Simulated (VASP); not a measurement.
# NaCl (Pm-3m) in VASP: notebook

Runs on NaCl. Level: PBE. Tasks: single point.

Program: VASP 6.6.1. These are calculated values, not measurements. Logs are shortened: lines on timing, memory, paths and dates and some standing lists are left out, and cuts for length are marked.

### 1 The cell of the first run

The structure is cubic, space group Pm-3m (No. 221). Conventional cell: a = 3.502 Å, b = 3.502 Å, c = 3.502 Å, α = 90.00°, β = 90.00°, γ = 90.00°. Cl (site symmetry m-3m) has 8 Na at 3.03 Å and 6 Cl at 3.50 Å within 4.0 Å. Na (site symmetry m-3m) has 8 Cl at 3.03 Å and 6 Na at 3.50 Å within 4.0 Å.

### 2 Single point, PBE

INCAR reads:

```
ALGO = Normal
EDIFF = 1E-6
ENCUT = 500
GGA = PE
GGA_COMPAT = False
ISIF = 2
ISMEAR = 0
LASPH = True
LCHARG = True
LELF = True
LREAL = False
LVHAR = True
LWAVE = False
NBANDS = 14
NELM = 120
PREC = Accurate
SIGMA = 0.027000000000000003
```

KPOINTS reads:

```
k-points
0
Gamma
  8 8 8
```

POSCAR reads:

```
NaCl
1.0
    3.5021900000      0.0000000000      0.0000000000
    0.0000000000      3.5021900000      0.0000000000
    0.0000000000      0.0000000000      3.5021900000
Cl Na
1 1
Direct
    0.5000000000      0.5000000000      0.5000000000
    0.0000000000      0.0000000000      0.0000000000
```

Potentials or basis: VASP PAW PBE potentials, release 64 (Cl, Na_pv).

Started as:

```sh
> cat potpaw_PBE.64/Cl/POTCAR potpaw_PBE.64/Na_pv/POTCAR > POTCAR
> mpirun -np 1 vasp_std > vasp.out
```

OUTCAR:

```text
EDIFF = 1E-6
   ENCUT = 500
   GGA = PE
   ISIF = 2
   ISMEAR = 0
   LASPH = True
   LREAL = False
   NELM = 120
   PREC = Accurate

 ion  position               nearest neighbor table
   1  0.500  0.500  0.500-
   2  0.000  0.000  0.000-

  LATTYP: Found a simple cubic cell.
 ALAT       =     3.5021900000

  Lattice vectors:

 A1 = (   3.5021900000,   0.0000000000,   0.0000000000)
 A2 = (   0.0000000000,   3.5021900000,   0.0000000000)
 A3 = (   0.0000000000,   0.0000000000,   3.5021900000)

Analysis of symmetry for initial positions (statically):
=====================================================================
 Subroutine PRICEL returns:
 Original cell was already a primitive cell.

 Routine SETGRP: Setting up the symmetry group for a
 simple cubic supercell.

 Subroutine GETGRP returns: Found 48 space group operations
 (whereof 48 operations were pure point group operations)
 out of a pool of 48 trial point group operations.

The static configuration has the point symmetry O_h .

Analysis of symmetry for dynamics (positions and initial velocities):
=====================================================================
 Subroutine PRICEL returns:
 Original cell was already a primitive cell.

 Routine SETGRP: Setting up the symmetry group for a
 simple cubic supercell.

 Subroutine GETGRP returns: Found 48 space group operations
 (whereof 48 operations were pure point group operations)
 out of a pool of 48 trial point group operations.

The dynamic configuration has the point symmetry O_h .

 Subroutine INISYM returns: Found 48 space group operations
 (whereof 48 operations are pure point group operations),
 and found     1 'primitive' translations

----------------------------------------------------------------------------------------

                                     Primitive cell

  volume of cell :      42.9555

  direct lattice vectors                    reciprocal lattice vectors
     3.502190000  0.000000000  0.000000000     0.285535622  0.000000000  0.000000000
     0.000000000  3.502190000  0.000000000     0.000000000  0.285535622  0.000000000
     0.000000000  0.000000000  3.502190000     0.000000000  0.000000000  0.285535622

  length of vectors
     3.502190000  3.502190000  3.502190000     0.285535622  0.285535622  0.285535622

  position of ions in fractional coordinates (direct lattice)
     0.500000000  0.500000000  0.500000000
     0.000000000  0.000000000  0.000000000

[... 85 lines left out ...]
   TEBEG  =    0.0;   TEEND  =   0.0 temperature during run
   PSTRESS=    0.0 pullay stress
   NELECT =      14.0000    total number of electrons
   NUPDOWN=      -1.0000    fix difference up-down
   EMIN   =  10.00;   EMAX   =-10.00  energy-range for DOS
   EFERMI =   0.00;   METHOD = LEGACY
   ISMEAR =     0;   SIGMA  =   0.03  broadening in eV -4-tet -1-fermi 0-gaus
   EFERMI_NEDOS =   21; number of points for ismear=-14 and -15
   IALGO  =     38    algorithm
   IMIX   =      4    mixing-type and parameters
     AMIX     =   0.40;   BMIX     =  1.00
     AMIX_MAG =   1.60;   BMIX_MAG =  1.00
  volume/ion in A,a.u.               =      21.48       144.94
  Fermi-wavevector in a.u.,A,eV,Ry     =   1.126621  2.129005 17.269530  1.269275
  Thomas-Fermi vector in A             =   2.263304
   LORBIT       =      0    0 simple, 1 ext, 2 COOP (PROOUT), +10 PAW based schemes
   GGA     = PE    functional components
   LHFCALC =     F    Hartree Fock is set to
   AEXX    =    0.0000 exact exchange contribution
   IVDW    =     0    specifies the selected vdW correction
   LEPSILON=     F    determine dielectric tensor
   LRPA    =     F    only Hartree local field effects (RPA)
 non-spin polarized calculation
 Gauss-broadening in eV      SIGMA  =   0.03
  energy-cutoff  :      500.00
  volume of cell :       42.96
 maximum number of plane-waves:      1110
 NGX is ok and might be reduce to    28

 number of electron      13.9999982 magnetization

 Free energy of the ion-electron system (eV)
  ---------------------------------------------------
  ext. energy  EPLUGINS =         0.00000000
  ---------------------------------------------------
  free energy    TOTEN  =        -6.46858335 eV

  energy without entropy =       -6.46858335  energy(sigma->0) =       -6.46858335

 E-fermi :   0.5876     XC(G=0):  -8.4329

 val. band max:        0.4243699807   @ k =   0.5000   0.5000   0.0000
 cond. band min:       4.4026804981   @ k =   0.0000   0.0000   0.0000
 fundamental gap:      3.9783105174
 Fermi energy:         0.5876289248

 k-point     1 :       0.0000    0.0000    0.0000
  band No.  band energies     occupation
      1     -21.6490      2.00000
      2     -21.6490      2.00000
      3     -21.6490      2.00000
      4     -12.9523      2.00000
      5      -0.0660      2.00000
      6      -0.0660      2.00000
      7      -0.0660      2.00000
      8       4.4027      0.00000
      9       9.0039      0.00000
     10       9.0039      0.00000
     11      16.1124      0.00000
     12      16.1125      0.00000
     13      16.1126      0.00000
     14      16.3375      0.00000
[... 377 lines left out ...]
      1     -21.6813      2.00000
      2     -21.6750      2.00000
      3     -21.6476      2.00000
      4     -12.3331      2.00000
      5      -1.8879      2.00000
      6      -1.5394      2.00000
      7       0.0541      2.00000
      8       6.5042      0.00000
      9       9.8356      0.00000
     10      10.1827      0.00000
     11      11.5201      0.00000
     12      13.9633      0.00000
     13      13.9800      0.00000
     14      16.8115      0.00000

 [... further k-points ...]

------------------------ aborting loop because EDIFF is reached ----------------------------------------

  FORCE on cell =-STRESS in cart. coord.  units (eV):
  Direction    XX          YY          ZZ          XY          YZ          ZX
  --------------------------------------------------------------------------------------
  -------------------------------------------------------------------------------------
  Total        0.0079705      0.0079705      0.0079705     -0.0000000     -0.0000000     -0.0000000
  in kB        0.2972862      0.2972862      0.2972862     -0.0000000     -0.0000000     -0.0000000
  external PRESSURE =       0.2972862 kB  Pullay stress =       0.0000000 kB

 VOLUME and BASIS-vectors are now :
 -----------------------------------------------------------------------------
  energy-cutoff  :      500.00
  volume of cell :       42.96
      direct lattice vectors                 reciprocal lattice vectors
     3.502190000  0.000000000  0.000000000     0.285535622  0.000000000  0.000000000
     0.000000000  3.502190000  0.000000000     0.000000000  0.285535622  0.000000000
     0.000000000  0.000000000  3.502190000     0.000000000  0.000000000  0.285535622

 POSITION                                       TOTAL-FORCE (eV/Angst)
 -----------------------------------------------------------------------------------
      1.75110      1.75110      1.75110         0.000000      0.000000      0.000000
      0.00000      0.00000      0.00000         0.000000      0.000000      0.000000
 -----------------------------------------------------------------------------------
    total drift:                               -0.000000      0.000000      0.000000

  FREE ENERGIE OF THE ION-ELECTRON SYSTEM (eV)
  ---------------------------------------------------
  free  energy   TOTEN  =        -6.4685833465 eV

  energy  without entropy=       -6.4685833465  energy(sigma->0) =       -6.46858335
```

OSZICAR:

```text
N       E                     dE             d eps       ncg     rms          rms(c)
DAV:   1     0.995964629907E+02    0.99596E+02   -0.69020E+03   986   0.972E+02
DAV:   2     0.784314478833E+00   -0.98812E+02   -0.90860E+02  1120   0.275E+02
DAV:   3    -0.661073542559E+01   -0.73950E+01   -0.73462E+01  1244   0.689E+01
DAV:   4    -0.672309182788E+01   -0.11236E+00   -0.11232E+00  1142   0.920E+00
DAV:   5    -0.672554109139E+01   -0.24493E-02   -0.24492E-02  1282   0.138E+00    0.230E+00
DAV:   6    -0.649835239478E+01    0.22719E+00   -0.31135E-01  1252   0.339E+00    0.164E+00
DAV:   7    -0.646862151605E+01    0.29731E-01   -0.90869E-02  1384   0.179E+00    0.114E+00
DAV:   8    -0.646873040910E+01   -0.10889E-03   -0.10968E-02  1034   0.935E-01    0.415E-01
DAV:   9    -0.646850704295E+01    0.22337E-03   -0.44196E-04  1220   0.156E-01    0.196E-01
DAV:  10    -0.646858659024E+01   -0.79547E-04   -0.24407E-04  1082   0.112E-01    0.332E-02
DAV:  11    -0.646858341463E+01    0.31756E-05   -0.10200E-05  1226   0.281E-02    0.121E-02
DAV:  12    -0.646858334648E+01    0.68143E-07   -0.23986E-06  1064   0.123E-02
   1 F= -.64685833E+01 E0= -.64685833E+01  d E =-.118057E-19
```

stdout:

```text
POSCAR found type information on POSCAR ClNa
 POSCAR found :  2 types and       2 ions
 scaLAPACK will be used
 LDA part: xc-table for (Slater+PW92), standard interpolation
 POSCAR, INCAR and KPOINTS ok, starting setup
 FFT: planning ... GRIDC
 FFT: planning ... GRID_SOFT
 FFT: planning ... GRID
 WAVECAR not read
 entering main loop
```

Run time: 14 s. Hardware: 1 thread of AMD EPYC 7R13 (Zen 3), shared host; peak memory 0.12 GiB.

Results:

* Free energy: -6.4686 eV
* Pressure: 0.0 GPa
* Band gap on the k mesh: 3.98 eV (least direct gap 4.47 eV)

A k mesh can miss the band edges.

### 3 Single point, PBE

INCAR reads:

```
SYSTEM = NaCl
ALGO = Normal
EDIFF = 1E-6
ENCUT = 500
GGA = PE
GGA_COMPAT = .FALSE.
ISIF = 2
ISMEAR = 0
LASPH = .TRUE.
LCHARG = .TRUE.
LELF = .TRUE.
LREAL = .FALSE.
LVHAR = .TRUE.
LWAVE = .FALSE.
NBANDS = 14
NELM = 120
PREC = Accurate
SIGMA = 0.020999999999999998
```

KPOINTS reads:

```
k-points
0
G
  8 8 8
  0 0 0
```

POSCAR is that of step 2.

Potentials or basis: VASP PAW PBE potentials, release 64 (Cl, Na_pv).

Started as:

```sh
> cat potpaw_PBE.64/Cl/POTCAR potpaw_PBE.64/Na_pv/POTCAR > POTCAR
> mpirun -np 1 vasp_std > vasp.out
```

Run time: 15 s. Hardware: 1 thread of AMD EPYC 7R13 (Zen 3), shared host; peak memory 0.13 GiB.

Results (log left out):

* Free energy: -6.4686 eV
* Pressure: 0.0 GPa
* Band gap on the k mesh: 3.98 eV (least direct gap 4.47 eV)

Levels at points of the mesh, in eV from the valence-band top:
```tsv
k point	band 4	band 5	band 6	band 7	band 8	band 9	band 10	band 11
(0.00, 0.00, 0.00)	-13.38	-0.49	-0.49	-0.49	3.98	8.58	8.58	15.69
(0.50, 0.00, 0.00)	-13.02	-2.94	-0.26	-0.26	6.92	8.56	10.51	11.84
(0.50, 0.50, 0.00)	-12.75	-2.26	-2.26	0.00	5.54	9.88	11.03	11.03
(0.50, 0.50, 0.50)	-12.48	-1.84	-1.84	-1.84	7.12	7.12	7.12	11.65
```
